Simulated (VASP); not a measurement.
# Al (Fm-3m) in VASP: elastic constants with PBE+D3(BJ)

Aim: the elastic constants of Al with PBE+D3(BJ).

Everything below comes from runs of VASP 6.6.1. Logs are shortened: lines on timing, memory, paths and dates and some standing lists are left out, and cuts for length are marked.

### Step 1. The cell of the first run

It takes space group Fm-3m (No. 225, cubic). Conventional cell: a = 3.893 Å, b = 3.893 Å, c = 3.893 Å, α = 90.00°, β = 90.00°, γ = 90.00°. Within 3.6 Å of Al (site symmetry m-3m) lie 12 Al at 2.75 Å.

### Step 2. Elastic constants, PBE+D3(BJ)

Input file INCAR:

```
ALGO = Normal
EDIFF = 1E-8
ENCUT = 600
GGA = PE
IBRION = 6
ISIF = 3
ISMEAR = -1
IVDW = 12
LASPH = T
LCHARG = F
LREAL = F
LWAVE = F
NBANDS = 8
NELM = 60
NFREE = 2
NSW = 1
POTIM = 0.015
PREC = Accurate
SIGMA = 0.15
```

Input file KPOINTS:

```
k-points
0
Gamma
  20 20 20
```

Input file POSCAR:

```
Al
1.0
    0.0000000000      1.9464910326      1.9464910326
    1.9464910326      0.0000000000      1.9464910326
    1.9464910326      1.9464910326      0.0000000000
Al
1
Direct
    0.0000000000      0.0000000000      0.0000000000
```

Potentials or basis: VASP PAW PBE potentials, release 64 (Al).

The run is started by

```
> cat potpaw_PBE.64/Al/POTCAR > POTCAR
> mpirun -np 1 vasp_std > vasp.out
```

OUTCAR:

```text
EDIFF = 1E-8
   ENCUT = 600
   GGA = PE
   IBRION = 6
   ISIF = 3
   ISMEAR = -1
   IVDW = 12
   LASPH = T
   LREAL = F
   NELM = 60
   NFREE = 2
   NSW = 1
   POTIM = 0.015
   PREC = Accurate
 IVDW          = 12

 ion  position               nearest neighbor table
   1  0.000  0.000  0.000-

  LATTYP: Found a face centered cubic cell.
 ALAT       =     3.8929820652

  Lattice vectors:

 A1 = (   0.0000000000,   1.9464910326,   1.9464910326)
 A2 = (   1.9464910326,   0.0000000000,   1.9464910326)
 A3 = (   1.9464910326,   1.9464910326,   0.0000000000)

Analysis of symmetry for initial positions (statically):
=====================================================================
 Subroutine PRICEL returns:
 Original cell was already a primitive cell.

 Routine SETGRP: Setting up the symmetry group for a
 face centered cubic supercell.

 Subroutine GETGRP returns: Found 48 space group operations
 (whereof 48 operations were pure point group operations)
 out of a pool of 48 trial point group operations.

The static configuration has the point symmetry O_h .

Analysis of symmetry for dynamics (positions and initial velocities):
=====================================================================
 Subroutine PRICEL returns:
 Original cell was already a primitive cell.

 Routine SETGRP: Setting up the symmetry group for a
 face centered cubic supercell.

 Subroutine GETGRP returns: Found 48 space group operations
 (whereof 48 operations were pure point group operations)
 out of a pool of 48 trial point group operations.

The dynamic configuration has the point symmetry O_h .

 Subroutine INISYM returns: Found 48 space group operations
 (whereof 48 operations are pure point group operations),
 and found     1 'primitive' translations

----------------------------------------------------------------------------------------

                                     Primitive cell

  volume of cell :      14.7498

  direct lattice vectors                    reciprocal lattice vectors
     0.000000000  1.946491033  1.946491033    -0.256872491  0.256872491  0.256872491
     1.946491033  0.000000000  1.946491033     0.256872491 -0.256872491  0.256872491
     1.946491033  1.946491033  0.000000000     0.256872491  0.256872491 -0.256872491

  length of vectors
     2.752754017  2.752754017  2.752754017     0.444916205  0.444916205  0.444916205

  position of ions in fractional coordinates (direct lattice)
     0.000000000  0.000000000  0.000000000

  ion indices of the primitive-cell ions
   primitive index   ion index
                 1           1

----------------------------------------------------------------------------------------

 KPOINTS: k-points

Automatic generation of k-mesh.
 Grid dimensions read from file:
 generate k-points for:   20   20   20

 Generating k-lattice:

  Cartesian coordinates                     Fractional coordinates (reciprocal lattice)
    -0.012843625  0.012843625  0.012843625     0.050000000  0.000000000  0.000000000
     0.012843625 -0.012843625  0.012843625     0.000000000  0.050000000  0.000000000
     0.012843625  0.012843625 -0.012843625     0.000000000  0.000000000  0.050000000

  Length of vectors
     0.022245810  0.022245810  0.022245810

  Shift w.r.t. Gamma in fractional coordinates (k-lattice)
     0.000000000  0.000000000  0.000000000

 Subroutine IBZKPT returns following result:
 ===========================================

 Found    256 irreducible k-points:

 Following reciprocal coordinates:
            Coordinates               Weight
  0.000000  0.000000  0.000000      1.000000
  0.050000  0.000000  0.000000      8.000000
  0.100000  0.000000  0.000000      8.000000
  0.150000  0.000000  0.000000      8.000000
  0.200000  0.000000  0.000000      8.000000
  0.250000  0.000000  0.000000      8.000000
[... 16 lines left out ...]
 -0.400000  0.050000  0.000000     24.000000
 -0.350000  0.050000  0.000000     24.000000
 [... further k-points ...]
   k-points           NKPTS =    256   k-points in BZ     NKDIM =    256   number of bands    NBANDS=      8
   number of dos      NEDOS =    301   number of ions     NIONS =      1
   total plane-waves  NPLWV =  13824
   dimension x,y,z NGX =    24 NGY =   24 NGZ =   24
   dimension x,y,z NGXF=    48 NGYF=   48 NGZF=   48
   ions per type =               1
   NGX,Y,Z   is equivalent  to a cutoff of  14.49, 14.49, 14.49 a.u.
   NGXF,Y,Z  is equivalent  to a cutoff of  28.99, 28.99, 28.99 a.u.
 SYSTEM =  unknown system
   PREC   = accura    normal or accurate (medium, high low for compatibility)
   ISTART =      0    job   : 0-new  1-cont  2-samecut
   ICHARG =      2    charge: 1-file 2-atom 10-const
   ISPIN  =      1    spin polarized calculation?
   LNONCOLLINEAR =      F non collinear calculations
   LSORBIT =      F    spin-orbit coupling
   LASPH  =      T    aspherical Exc in radial PAW
   ENCUT  =  600.0 eV  44.10 Ry    6.64 a.u.   5.50  5.50  5.50*2*pi/ulx,y,z
   NELM   =     60;   NELMIN=  2; NELMDL= -5     # of ELM steps
   EDIFF  = 0.1E-07   stopping-criterion for ELM
   LREAL  =      F    real-space projection
   EDIFFG = 0.1E-06   stopping-criterion for IOM
   NSW    =     49    number of steps for IOM
   IBRION =      6    ionic relax: 0-MD 1-quasi-New 2-CG
   NFREE  =      2    steps in history (QN), initial steepest desc. (CG)
   ISIF   =      3    stress and relaxation
   ISYM   =      2    0-nonsym 1-usesym 2-fastsym
   POTIM  = 0.0150    time-step for ionic-motion
   TEBEG  =    0.0;   TEEND  =   0.0 temperature during run
   PSTRESS=    0.0 pullay stress
   NELECT =       3.0000    total number of electrons
   NUPDOWN=      -1.0000    fix difference up-down
   EMIN   =  10.00;   EMAX   =-10.00  energy-range for DOS
   EFERMI =   0.00;   METHOD = LEGACY
   ISMEAR =    -1;   SIGMA  =   0.15  broadening in eV -4-tet -1-fermi 0-gaus
   EFERMI_NEDOS =   21; number of points for ismear=-14 and -15
   IALGO  =     38    algorithm
   IMIX   =      4    mixing-type and parameters
     AMIX     =   0.40;   BMIX     =  1.00
     AMIX_MAG =   1.60;   BMIX_MAG =  1.00
  volume/ion in A,a.u.               =      14.75        99.54
  Fermi-wavevector in a.u.,A,eV,Ry     =   0.962763  1.819359 12.611418  0.926913
  Thomas-Fermi vector in A             =   2.092250
   LORBIT       =      0    0 simple, 1 ext, 2 COOP (PROOUT), +10 PAW based schemes
   GGA     = PE    functional components
   LHFCALC =     F    Hartree Fock is set to
   AEXX    =    0.0000 exact exchange contribution
   IVDW    =    12    specifies the selected vdW correction
   LEPSILON=     F    determine dielectric tensor
   LRPA    =     F    only Hartree local field effects (RPA)
 finite differences with symmetry
 non-spin polarized calculation
  energy-cutoff  :      600.00
  volume of cell :       14.75
 maximum number of plane-waves:       531
 NGX is ok and might be reduce to    24
   NGX = 11   NGY = 11   NGZ = 11

--------------------------------------- Ionic step        1  -------------------------------------------

 number of electron       3.0000000 magnetization

 Free energy of the ion-electron system (eV)
  ---------------------------------------------------
  ext. energy  EPLUGINS =         0.00000000
  ---------------------------------------------------
  free energy    TOTEN  =        -3.70529795 eV

  energy without entropy =       -3.67813034  energy(sigma->0) =       -3.69171414

------------------------ aborting loop because EDIFF is reached ----------------------------------------

 Edisp (eV)   -0.37798

 E8    (eV) :    -0.1693
[... 102 lines left out ...]
  FREE ENERGIE OF THE ION-ELECTRON SYSTEM (eV)
  ---------------------------------------------------
  free  energy   TOTEN  =        -4.0718800069 eV

  energy  without entropy=       -4.0453293412  energy(sigma->0) =       -4.05860467

[... ionic steps 4 to 12 ...]

--------------------------------------- Ionic step       13  -------------------------------------------

 number of electron       3.0000000 magnetization

------------------------ aborting loop because EDIFF is reached ----------------------------------------
[... 73 lines left out ...]
--------------------------------------- Ionic step       15  -------------------------------------------

 number of electron       3.0000000 magnetization

 Free energy of the ion-electron system (eV)
  ---------------------------------------------------
  ext. energy  EPLUGINS =         0.00000000
  ---------------------------------------------------
  free energy    TOTEN  =        -3.70529796 eV

  energy without entropy =       -3.67813035  energy(sigma->0) =       -3.69171416

 E-fermi :   9.2372     XC(G=0): -10.6093

 val. band max:        9.2214128030   @ k =  -0.4500   0.4500   0.1000
 cond. band min:       9.2602875331   @ k =  -0.3000   0.2500   0.0000
 fundamental gap:      0.0388747301
 Fermi energy:         9.2372394133

 k-point     1 :       0.0000    0.0000    0.0000
  band No.  band energies     occupation
      1      -2.7114      2.00000
      2      22.4809      0.00000
      3      22.4809      0.00000
      4      22.4809      0.00000
      5      24.8648      0.00000
      6      24.8648      0.00000
      7      24.8648      0.00000
      8      26.5236      0.00000
[... 243 lines left out ...]
 k-point    24 :      -0.3500    0.0500    0.0000
  band No.  band energies     occupation
      1       1.2286      2.00000
      2       8.6445      1.96228
      3      19.2526      0.00000
      4      21.7672      0.00000
      5      22.2955      0.00000
      6      23.5314      0.00000
      7      25.2627      0.00000
      8      28.0709      0.00000

 [... further k-points ...]

------------------------ aborting loop because EDIFF is reached ----------------------------------------

 Edisp (eV)   -0.37798

 E8    (eV) :    -0.1693
[... 24 lines left out ...]
  FREE ENERGIE OF THE ION-ELECTRON SYSTEM (eV)
  ---------------------------------------------------
  free  energy   TOTEN  =        -4.0832784412 eV

  energy  without entropy=       -4.0561108261  energy(sigma->0) =       -4.06969463

 INTERNAL STRAIN TENSORS FROM STRAINED CELLS
 ============================================

 INTERNAL STRAIN TENSOR FOR ION    1 for displacements in x,y,z  (eV/Angst):
          X           Y           Z          XY          YZ          ZX
  --------------------------------------------------------------------------------
  x     0.00000    -0.00000     0.00000     0.00000    -0.00000    -0.00000
  y     0.00000    -0.00000     0.00000     0.00000     0.00000     0.00000
  z    -0.00000     0.00000     0.00000     0.00000     0.00000     0.00000

 INTERNAL STRAIN TENSORS FROM DISPLACED ATOMS
 ============================================

 INTERNAL STRAIN TENSOR FOR ION    1 for displacements in x,y,z  (eV/Angst):
          X           Y           Z          XY          YZ          ZX
  --------------------------------------------------------------------------------
  x     0.00000     0.00000     0.00000     0.00000     0.00000     0.00000
  y     0.00000     0.00000     0.00000     0.00000     0.00000     0.00000
  z     0.00000     0.00000     0.00000     0.00000     0.00000     0.00000

 Eigenvectors and eigenvalues of the dynamical matrix
 ----------------------------------------------------

   1 f  =    0.000000 THz     0.000000 2PiTHz    0.000000 cm-1     0.000000 meV
             X         Y         Z           dx          dy          dz
      0.000000  0.000000  0.000000     1.000000    0.000000    0.000000

   2 f  =    0.000000 THz     0.000000 2PiTHz    0.000000 cm-1     0.000000 meV
             X         Y         Z           dx          dy          dz
      0.000000  0.000000  0.000000     0.000000    1.000000    0.000000

   3 f  =    0.000000 THz     0.000000 2PiTHz    0.000000 cm-1     0.000000 meV
             X         Y         Z           dx          dy          dz
      0.000000  0.000000  0.000000     0.000000    0.000000    1.000000

--------------------------------------------------------------------------------------------------------

 ELASTIC MODULI CONTR FROM IONIC RELAXATION (kBar)
 Direction    XX          YY          ZZ          XY          YZ          ZX
 --------------------------------------------------------------------------------
 XX           0.0000      0.0000      0.0000      0.0000      0.0000      0.0000
 YY           0.0000      0.0000      0.0000      0.0000      0.0000      0.0000
 ZZ           0.0000      0.0000      0.0000      0.0000      0.0000      0.0000
 XY           0.0000      0.0000      0.0000      0.0000      0.0000      0.0000
 YZ           0.0000      0.0000      0.0000      0.0000      0.0000      0.0000
 ZX           0.0000      0.0000      0.0000      0.0000      0.0000      0.0000
 --------------------------------------------------------------------------------

 TOTAL ELASTIC MODULI (kBar)
 Direction    XX          YY          ZZ          XY          YZ          ZX
 --------------------------------------------------------------------------------
 XX        1606.8646    844.7155    844.7155      0.0000     -0.0000     -0.0000
 YY         844.7155   1606.8646    844.7155     -0.0000      0.0000      0.0000
 ZZ         844.7155    844.7155   1606.8646     -0.0000     -0.0000      0.0000
 XY           0.0000     -0.0000     -0.0000    621.5515      0.0000      0.0000
 YZ          -0.0000      0.0000     -0.0000      0.0000    621.5515     -0.0000
 ZX          -0.0000      0.0000      0.0000      0.0000     -0.0000    621.5515
 --------------------------------------------------------------------------------
```

Run time: 11 min. Hardware: 1 thread of Intel Xeon Platinum 8488C (Sapphire Rapids), shared host; peak memory 0.56 GiB.

What came out:

| Quantity | Value |
| --- | --- |
| Elastic constants C11, C12, C44 | 168, 91, 62 GPa |
| Voigt bulk modulus | 117 GPa |
| Dispersion energy per atom | -0.378 eV |

Elastic tensor in Voigt notation (GPa, in the Cartesian axes of the cell as first typed):
```
168  91  91   0   0   0
 91 168  91   0   0   0
 91  91 168   0   0   0
  0   0   0  62   0   0
  0   0   0   0  62   0
  0   0   0   0   0  62
```

Clamped-ion elastic tensor (GPa):
```
168  91  91   0   0   0
 91 168  91   0   0   0
 91  91 168   0   0   0
  0   0   0  62   0   0
  0   0   0   0  62   0
  0   0   0   0   0  62
```

Pressure term: the cell is under a pressure of 7.0 GPa, the mean of the first three numbers on the first "in kB" line of OUTCAR. VASP's IBRION = 6 tables leave the pressure out of the nine constants of the upper-left block (C11, C12, …, C33). This is a convention, and it matters only for a stressed cell: the moduli and the test of stability need the slopes of stress against strain, which include it. So 7.0 GPa was added to those nine, and the others, such as C44, are unchanged. That makes C11 168 GPa in place of 161, and the Voigt bulk modulus 117 GPa in place of 110. The table in the OUTCAR excerpt is as VASP printed it.

Caveat: the cell is under stress, which shifts elastic constants.
